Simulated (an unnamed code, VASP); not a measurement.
## ZrS2 in VASP and in the unnamed code

File INCAR:

```
SYSTEM = ZrS2
ALGO     = Normal         ! electronic algorithm
DIPOL    = 0.5 0.5 0.372
EDIFF    = 1E-6           ! SCF threshold, eV
ENCUT    = 400            ! plane-wave cutoff, eV
GGA      = PE             ! functional
GGA_COMPAT= .FALSE.      
IDIPOL   = 3            
ISIF     = 2              ! what is computed and relaxed
ISMEAR   = 0              ! smearing method
IVDW     = 12             ! dispersion correction
LASPH    = .TRUE.         ! aspherical terms in the spheres
LCHARG   = .TRUE.         ! write CHGCAR
LDIPOL   = .TRUE.       
LELF     = .TRUE.         ! ELF
LREAL    = .FALSE.        ! projectors in reciprocal space
LVACPOTAV= .TRUE.       
LVHAR    = .TRUE.       
LWAVE    = .FALSE.        ! write WAVECAR
NBANDS   = 19             ! bands
NELM     = 120            ! most SCF steps
NELMDL   = -8           
PREC     = Accurate       ! precision mode
SIGMA    = 0.04           ! smearing width, eV
```

The input KPOINTS:

```
k-points
0
G
  12 12 1
  0 0 0
```

File POSCAR:

```
ZrS2
1.0
    3.7014911118      0.0000000000      0.0000000000
   -1.8507455559      3.2055853347      0.0000000000
    0.0000000000      0.0000000000     24.2600000000
S Zr
2 1
Direct
    0.3333333333      0.6666666667      0.3133685953
    0.6666666667      0.3333333333      0.4313558341
    0.0000000000      0.0000000000      0.3724328074
```

Input for the unnamed code:

```yaml
crystal:
  lattice:
    - [3.7014911118, 0.0, 0.0]
    - [-1.8507455559, 3.2055853347, 0.0]
    - [0.0, 0.0, 24.26]
  atoms:
    - { symbol: S, position: [0.3333333333, 0.6666666667, 0.3133685953] }
    - { symbol: Zr, position: [0.0, 0.0, 0.3724328074] }
    - { symbol: S, position: [0.6666666667, 0.3333333333, 0.4313558341] }
basis:
  ecutwfc: 420
kpoints:
  mp_grid: { grid: [12, 12, 1] }
hamiltonian:
  xc: pbe
  dispersion: d3bj
  pseudopotentials: { kind: paw, paw: { folder: soft_1 } }
scf:
  occupations: { method: gaussian, width: 0.04 }
  n_extra_bands: 7
  max_iter: 160
output:
  forces: true
  eigenvalues: true
efield:
  axis: 3
  dipole_correction: true
```

Alike in both runs: task single point; functional PBE; dispersion D3(BJ); k mesh 12 × 12 × 1; occupations gaussian, width 0.04 eV; no spin polarisation.

|  | VASP | unnamed code |
| --- | --- | --- |
| version | VASP 6.6.1 | unnamed code |
| potentials or method | VASP PAW PBE potentials, release 64 (S, Zr_sv), cutoff 400 eV | scalar-relativistic, plane waves, PAW |
| valence electrons in the cell | 24 | 24 |

The unnamed code gave:

```
gap on the k mesh at the Fermi level (eV) : 1.28
least direct gap on the mesh (eV)         : 1.70
rms of the force components (eV/Å)        : 0.017
```

Task: Estimate VASP's values.

Result: gap on the k mesh at the Fermi level (eV): 1.27; least direct gap on the mesh (eV): 1.70; rms of the force components (eV/Å): 0.021.

How long it took:

- unnamed code: 7.8 s of wall time on 2 threads of an Arm Neoverse V1, started by `dft run input.yaml --threads 2 --pin off --max-ram 5120MiB --backend cpu --events-out ev --progress --plain --runs-dir out`.

Each run was timed once on a host shared with other jobs, which can slow it. A time includes anything else that the run computed. The unnamed code was a development build. These times show the scale of the cost.
